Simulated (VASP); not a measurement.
A run of VASP 6.6.1 is set up as follows.

The input INCAR:

```
PREC = Accurate ; ENCUT = 600
EDIFF = 1E-7 ; ISMEAR = 0
SIGMA = 0.1 ; LREAL = False
LASPH = True ; NELM = 100
ALGO = Normal ; ISIF = 3
LWAVE = False ; LCHARG = False
GGA = PE ; IBRION = 2
NSW = 90 ; EDIFFG = -0.04
```

KPOINTS

```
regular mesh
0
Gamma
  3 3 4
```

File POSCAR:

```
Pb3Cl2
1.0
    6.6814940771      0.0000000000      0.0000000000
   -3.3407470386      5.7863436060      0.0000000000
    0.0000000000      0.0000000000      4.7990564413
Pb Cl
3 2
Direct
    0.7671229442      0.7671229442      0.5000000000
    0.2328770558      0.0000000000      0.5000000000
    0.0000000000      0.2328770558      0.5000000000
    0.0000000000      0.0000000000      0.3333333333
    0.0000000000      0.0000000000      0.6666666667
```

Potentials or basis: VASP PAW PBE potentials, release 64 (Pb_d, Cl).

Command:

```bash
$ cat potpaw_PBE.64/Pb_d/POTCAR potpaw_PBE.64/Cl/POTCAR > POTCAR
$ mpirun -np 1 vasp_std > vasp.out
```

**Question.** What does it give for the relaxed cell?

**Answer.** a = 6.094 Å, b = 6.094 Å, c = 7.771 Å, α = 90.00°, β = 90.00°, γ = 120.00°.

**Question.** Estimate the relaxed volume.

**Answer.** 49.98 Å³/atom.

**Question.** Predict the space group after relaxing (to 0.1 Å).

**Answer.** P-62m (No. 189).

**Question.** What does it give for the band gap on the k mesh?

**Answer.** Zero (bands 28 and 29 overlap by 0.53 eV).

Forces in eV/Å, atoms in the order of the input:
```
Pb  -0.004 -0.006  0.000
Pb   0.007  0.000  0.000
Pb  -0.004  0.006  0.000
Cl   0.000  0.000  0.036
Cl   0.000  0.000 -0.036
```

Caveat: the k points lie up to 0.40 Å⁻¹ apart in the final cell, too coarse for converged energies and pressures of a metal; the volume moved by over 15 % at a fixed basis, so the end points are rough; spin-orbit coupling is left out, which moves the levels of the heavy elements; this functional lacks dispersion, which binds layers or chains, so the pressure and a relaxed spacing across them are unreliable.

The PBE cell relaxation behind this (5 atoms in its input) took 51 min (wall time) on one MPI rank of virtual AMD Turin. The host was shared, so the time is rough.
